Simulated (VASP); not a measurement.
Wanted: the native input for a VASP 6.6.1 run.

```yaml
Task: single point
Functional: PBE
Potentials_or_basis: VASP PAW PBE potentials, release 64 (Nb_sv, Sn_d, Se)
Cutoff: 500 eV
k_mesh: 3 × 3 × 4
Occupations: gaussian, width 0.15 eV
Spin: no spin polarisation
Dipole_correction: no
Further_INCAR_settings: ALGO = Normal; EDIFF = 1e-06; NBANDS = 31
```

The structure of Nb2SnSe lies in POSCAR:

```
Nb2SnSe
1.0
    4.6205438342      0.0000000000      0.0000000000
   -2.3102719171      4.0015083397      0.0000000000
    0.0000000000      0.0000000000      5.8207594985
Nb Sn Se
2 1 1
Direct
    0.3333333333      0.6666666667      0.0000000000
    0.6666666667      0.3333333333      0.0000000000
    0.0000000000      0.0000000000      0.5000000000
    0.0000000000      0.0000000000      0.0000000000
```

The cell was generated, and may not be a known phase.

The input as run:

INCAR

```
PREC = Accurate
ENCUT = 500
EDIFF = 1E-6
ISMEAR = 0
SIGMA = 0.15
LREAL = False
LASPH = True
NELM = 120
ALGO = Normal
ISIF = 2
LWAVE = False
LCHARG = False
GGA = PE
NBANDS = 31
GGA_COMPAT = False
```

KPOINTS

```
Automatic mesh
0
Gamma
  3 3 4
```

Potentials or basis: VASP PAW PBE potentials, release 64 (Nb_sv, Sn_d, Se).

Launch:

```bash
$ cat potpaw_PBE.64/Nb_sv/POTCAR potpaw_PBE.64/Sn_d/POTCAR potpaw_PBE.64/Se/POTCAR > POTCAR
$ mpirun -np 1 vasp_std > vasp.out
```

Results of the run:

| Property | Result |
| --- | --- |
| Pressure | 0.1 GPa |
| Band gap on the k mesh | zero (bands 23 and 24 overlap by 0.87 eV) |

Caveat: the k points lie up to 0.52 Å⁻¹ apart, too coarse for converged energies and pressures of a metal; spin-orbit coupling is left out, which moves the levels of the heavy elements.

Wall time 65 s on 1 thread of Intel Xeon 8259CL, with other jobs on the host, peak memory 0.23 GiB.
